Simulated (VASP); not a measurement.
# Ga2O3 (C2/m) in VASP: settings compared, part 2 of 2

VASP 6.6.1.

## 4. Single point, r2SCAN (uniaxial z strain -2.0%)

Contents of POSCAR:

```
Ga2O3
1.0
    6.1274132876     -1.5195579568     -0.0025611063
    6.1274132876      1.5195579568     -0.0025611063
   -1.3836386898      0.0000000000      5.5282618976
Ga O
4 6
Direct
    0.3404405748      0.3404405748      0.6876236690
    0.6595594252      0.6595594252      0.3123763310
    0.9113898129      0.9113898129      0.2090527644
    0.0886101871      0.0886101871      0.7909472356
    0.5022774002      0.5022774002      0.7433364315
    0.4977225998      0.4977225998      0.2566635685
    0.8267977504      0.8267977504      0.4376130563
    0.1732022496      0.1732022496      0.5623869437
    0.1654236791      0.1654236791      0.1070564142
    0.8345763209      0.8345763209      0.8929435858
```

Contents of INCAR.step1:

```
SYSTEM = Ga2O3
  PREC = Accurate
  ENCUT = 520
  ISMEAR = 0
  SIGMA = 0.01
  LREAL = .False.
  LASPH = .True.
  NELM = 80
  NBANDS = 55
  GGA = PE
  ALGO = Normal
  EDIFF = 1E-4
  LWAVE = .True.
  LCHARG = .False.
```

Contents of INCAR.step2:

```
SYSTEM = Ga2O3
  PREC = Accurate
  ENCUT = 520
  EDIFF = 1E-6
  ISMEAR = 0
  SIGMA = 0.01
  LREAL = .False.
  LASPH = .True.
  NELM = 80
  ALGO = Normal
  ISIF = 2
  LWAVE = .False.
  LCHARG = .False.
  METAGGA = R2SCAN
  LMIXTAU = .True.
  NBANDS = 55
  ISTART = 1
```

Contents of KPOINTS:

```
Automatic mesh
0
Gamma
  8 8 4
  0 0 0
```

Potentials or basis: VASP PAW PBE potentials, release 64 (Ga_d, O).

Started as:

```
> cat potpaw_PBE.64/Ga_d/POTCAR potpaw_PBE.64/O/POTCAR > POTCAR
> cp INCAR.step1 INCAR
> mpirun -np 1 vasp_std > vasp.out
> cp INCAR.step2 INCAR
> mpirun -np 1 vasp_std > vasp.out
```

OUTCAR:

```text
SYSTEM = Ga2O3
   PREC = Accurate
   ENCUT = 520
   EDIFF = 1E-6
   ISMEAR = 0
   LREAL = .False.
   LASPH = .True.
   NELM = 80
   ISIF = 2
   METAGGA = R2SCAN
   ISTART = 1

 ion  position               nearest neighbor table
   1  0.340  0.340  0.688-  10 1.93  10 1.93   5 1.93   8 2.00   7 2.06   7 2.06
   2  0.660  0.660  0.312-   9 1.93   9 1.93   6 1.93   7 2.00   8 2.06   8 2.06
   3  0.911  0.911  0.209-  10 1.82   6 1.83   6 1.83   7 1.85
   4  0.089  0.089  0.791-   9 1.82   5 1.83   5 1.83   8 1.85
   5  0.502  0.502  0.743-   4 1.83   4 1.83   1 1.93
   6  0.498  0.498  0.257-   3 1.83   3 1.83   2 1.93
   7  0.827  0.827  0.438-   3 1.85   2 2.00   1 2.06   1 2.06
   8  0.173  0.173  0.562-   4 1.85   1 2.00   2 2.06   2 2.06
   9  0.165  0.165  0.107-   4 1.82   2 1.93   2 1.93
  10  0.835  0.835  0.893-   3 1.82   1 1.93   1 1.93

  LATTYP: Found a base centered monoclinic cell.
 ALAT       =    12.2548276457
 B/A-ratio  =     0.2479933624
 C/A-ratio  =     0.4650235697
 COS(beta)  =    -0.2432008860

  Lattice vectors:

 A1 = (   6.1274132876,  -1.5195579568,  -0.0025611063)
 A2 = (   6.1274132876,   1.5195579568,  -0.0025611063)
 A3 = (  -1.3836386898,   0.0000000000,   5.5282618976)

Analysis of symmetry for initial positions (statically):
=====================================================================
 Subroutine PRICEL returns:
 Original cell was already a primitive cell.

 Routine SETGRP: Setting up the symmetry group for a
 base centered monoclinic supercell.

 Subroutine GETGRP returns: Found  4 space group operations
 (whereof  4 operations were pure point group operations)
 out of a pool of  4 trial point group operations.

The static configuration has the point symmetry C_2h.

Analysis of symmetry for dynamics (positions and initial velocities):
=====================================================================
[... 152 lines left out ...]
   LHFCALC =     F    Hartree Fock is set to
   AEXX    =    0.0000 exact exchange contribution
   IVDW    =     0    specifies the selected vdW correction
   LEPSILON=     F    determine dielectric tensor
   LRPA    =     F    only Hartree local field effects (RPA)
 non-spin polarized calculation
 Gauss-broadening in eV      SIGMA  =   0.01
  energy-cutoff  :      520.00
  volume of cell :      102.94
 maximum number of plane-waves:      2795
   NGX = 23   NGY = 23   NGZ = 21

 number of electron      88.0000016 magnetization

 Free energy of the ion-electron system (eV)
  ---------------------------------------------------
  ext. energy  EPLUGINS =         0.00000000
  ---------------------------------------------------
  free energy    TOTEN  =      -102.37030905 eV

  energy without entropy =     -102.37030905  energy(sigma->0) =     -102.37030905

 E-fermi :   3.6947     XC(G=0): -12.6410

 val. band max:        3.6439197872   @ k =   0.0000   0.0000   0.0000
 cond. band min:       6.7886187793   @ k =   0.0000   0.0000   0.0000
 fundamental gap:      3.1446989921
 Fermi energy:         3.6947025299

 k-point     1 :       0.0000    0.0000    0.0000
  band No.  band energies     occupation
      1     -16.3601      2.00000
      2     -15.1371      2.00000
      3     -15.1023      2.00000
      4     -15.0412      2.00000
      5     -14.5551      2.00000
      6     -14.5251      2.00000
[... 1381 lines left out ...]
     54      15.3895      0.00000
     55      16.7439      0.00000

 [... further k-points ...]

------------------------ aborting loop because EDIFF is reached ----------------------------------------

  FORCE on cell =-STRESS in cart. coord.  units (eV):
  Direction    XX          YY          ZZ          XY          YZ          ZX
  --------------------------------------------------------------------------------------
  -------------------------------------------------------------------------------------
  Total        3.0096341      2.5674747      5.9379325      0.0000000      0.0000000      0.1452451
  in kB       46.8442909     39.9621771     92.4226093      0.0000000      0.0000000      2.2607083
  external PRESSURE =      59.7430258 kB  Pullay stress =       0.0000000 kB

 VOLUME and BASIS-vectors are now :
 -----------------------------------------------------------------------------
  energy-cutoff  :      520.00
  volume of cell :      102.94
      direct lattice vectors                 reciprocal lattice vectors
     6.127413288 -1.519557957 -0.002561106     0.081609039 -0.329043060  0.020425484
     6.127413288  1.519557957 -0.002561106     0.081609039  0.329043060  0.020425484
    -1.383638690  0.000000000  5.528261898     0.000075615  0.000000000  0.180907606

 POSITION                                       TOTAL-FORCE (eV/Angst)
 -----------------------------------------------------------------------------------
      3.22062      0.00000      3.79962         0.005401      0.000000     -0.022095
      7.65057      0.00000      1.72352        -0.005401      0.000000      0.022095
     10.87967      0.00000      1.15103        -0.012839      0.000000      0.022980
     -0.00848      0.00000      4.37211         0.012839      0.000000     -0.022980
      5.12681      0.00000      4.10679        -0.070405      0.000000     -0.030586
      5.74437      0.00000      1.41635         0.070405      0.000000      0.030586
      9.52676      0.00000      2.41500        -0.030457      0.000000      0.058497
      1.34442      0.00000      3.10814         0.030457      0.000000     -0.058497
      1.87911      0.00000      0.59099         0.067744      0.000000      0.036799
      8.99208      0.00000      4.93215        -0.067744      0.000000     -0.036799
 -----------------------------------------------------------------------------------
    total drift:                                0.000000     -0.000000     -0.000000

  FREE ENERGIE OF THE ION-ELECTRON SYSTEM (eV)
  ---------------------------------------------------
  free  energy   TOTEN  =      -102.3703090521 eV

  energy  without entropy=     -102.3703090521  energy(sigma->0) =     -102.37030905
```

OUTCAR.step1:

```text
SYSTEM = Ga2O3
   PREC = Accurate
   ENCUT = 520
   ISMEAR = 0
   LREAL = .False.
   LASPH = .True.
[... 1647 lines left out ...]
      1.34442      0.00000      3.10814        -0.007936      0.000000     -0.042070
      1.87911      0.00000      0.59099         0.243693      0.000000      0.011863
      8.99208      0.00000      4.93215        -0.243693      0.000000     -0.011863
 -----------------------------------------------------------------------------------
    total drift:                                0.000000     -0.000000     -0.000000

  FREE ENERGIE OF THE ION-ELECTRON SYSTEM (eV)
  ---------------------------------------------------
  free  energy   TOTEN  =       -59.3890482246 eV

  energy  without entropy=      -59.3890482246  energy(sigma->0) =      -59.38904822
```

Wall time 21 min (1 thread of Intel Xeon 6975P-C (Granite Rapids), shared host); peak memory 0.53 GiB.

What came out:

- Free energy: -102.3703 eV
- Pressure: 6.0 GPa
- Largest force: 0.077 eV/Å
- Band gap on the k mesh: 3.14 eV

Forces in eV/Å, atoms in the order of the input:
```
Ga   0.005  0.000 -0.022
Ga  -0.005  0.000  0.022
Ga  -0.013  0.000  0.023
Ga   0.013  0.000 -0.023
O   -0.070  0.000 -0.031
O    0.070  0.000  0.031
O   -0.030  0.000  0.058
O    0.030  0.000 -0.058
O    0.068  0.000  0.037
O   -0.068  0.000 -0.037
```

Caveat: the cell differs from its parent crystal (uniaxial z strain -2.0%); the stress differs along the axes, from 4 to 9 GPa; the PAW data sets were made with another functional, which shifts forces and pressure a little.

## 5. Overview

```csv
level,cell,smearing,gap on the mesh (eV),pressure (GPa),largest force (eV/Å)
PBE,"a = 6.313, b = 6.313, c = 5.973 Å, angles 103.0, 103.0, 27.9°, 10 atoms, uniaxial z strain +3.0%",fermi-dirac 0.02 eV,2.09,3.3,0.21
r2SCAN,"a = 6.313, b = 6.313, c = 5.644 Å, angles 103.8, 103.8, 27.9°, 10 atoms, uniaxial z strain -3.0%",gaussian 0.01 eV,3.19,8.2,0.08
r2SCAN,"a = 6.313, b = 6.313, c = 5.699 Å, angles 103.7, 103.7, 27.9°, 10 atoms, uniaxial z strain -2.0%",gaussian 0.01 eV,3.14,6.0,0.08
```

Alike in all rows: task single point; potentials or basis VASP PAW PBE potentials, release 64 (Ga_d, O); no spin polarisation; k mesh 8 × 8 × 4; cutoff (eV) 520.

Caveats: the PAW data sets were made with another functional, which shifts forces and pressure a little (at least some runs); the stress differs along the axes, from -1 to 7 GPa (at least some runs); the stress differs along the axes, from 5 to 13 GPa (at least some runs); the stress differs along the axes, from 4 to 9 GPa (at least some runs).

Total energies depend on the potentials used, so only differences within one code and one set of settings carry meaning.
